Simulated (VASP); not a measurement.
Wanted: the native input for a VASP 6.6.1 run.

| Property | Result |
| --- | --- |
| Task | relaxation of cell and atoms |
| Functional | PBE |
| Potentials or basis | VASP PAW PBE potentials, release 64 (Cr_pv, S, Se) |
| Cutoff | 600 eV |
| k mesh | 12 × 12 × 1 |
| Occupations | fermi-dirac, width 0.02 eV |
| Spin | no spin polarisation |
| Dipole correction | yes |
| Further INCAR settings | ALGO = Normal; EDIFF = 1e-07; IBRION = 2; EDIFFG = -0.005; NSW = 80; ISIF = 3 |

The structure of CrSeS lies in POSCAR:

```
CrSeS
1.0
    3.6975358700      0.0000000000      0.0000000000
   -1.8487679350      3.2021599948      0.0000000000
    0.0000000000      0.0000000000     18.0000000000
Cr S Se
1 1 1
Direct
    0.0000000000      0.0000000000      0.5000000000
    0.3333333333      0.6666666667      0.5834694130
    0.6666666667      0.3333333333      0.4165305870
```

The input as run:

INCAR

```
PREC     = Accurate       # precision mode
ENCUT    = 600            # plane-wave cutoff, eV
EDIFF    = 1E-7           # SCF threshold, eV
ISMEAR   = -1             # smearing method
SIGMA    = 0.02           # smearing width, eV
LREAL    = F              # projectors in reciprocal space
LASPH    = T              # aspherical terms in the spheres
NELM     = 100            # most SCF steps
ALGO     = Normal         # electronic algorithm
ISIF     = 3              # what is computed and relaxed
LWAVE    = F              # write WAVECAR
LCHARG   = F              # write CHGCAR
LDIPOL   = T            
IDIPOL   = 3            
DIPOL    = 0.5 0.5 0.500
GGA      = PE             # functional
IBRION   = 2              # ionic algorithm
NSW      = 80             # ionic steps
EDIFFG   = -0.005         # ionic threshold
```

KPOINTS

```
Automatic mesh
0
Gamma
  12 12 1
```

Potentials or basis: VASP PAW PBE potentials, release 64 (Cr_pv, S, Se).

The run is started by

```console
$ cat potpaw_PBE.64/Cr_pv/POTCAR potpaw_PBE.64/S/POTCAR potpaw_PBE.64/Se/POTCAR > POTCAR
$ mpirun -np 1 vasp_std > vasp.out
```

Results of the run:

The relaxed cell is a = 3.139 Å, b = 3.139 Å, c = 18.053 Å, α = 90.00°, β = 90.00°, γ = 120.00°, the space group after relaxing (to 0.1 Å) is P3m1 (No. 156) and the energy gained by relaxing is 530.6 meV/atom. The ionic steps are 20. The largest force after relaxing is 0.004 eV/Å. The band gap on the k mesh is zero (bands 12 and 13 overlap by 0.02 eV).

Caveat: the relaxation moved the vacuum too, so the length across it says nothing of the material; the run has no spin polarisation.

It took 14 min on 1 thread of Intel(R) Xeon(R) 6975P-C (Granite Rapids), with other jobs on the host, peak memory 0.45 GiB.
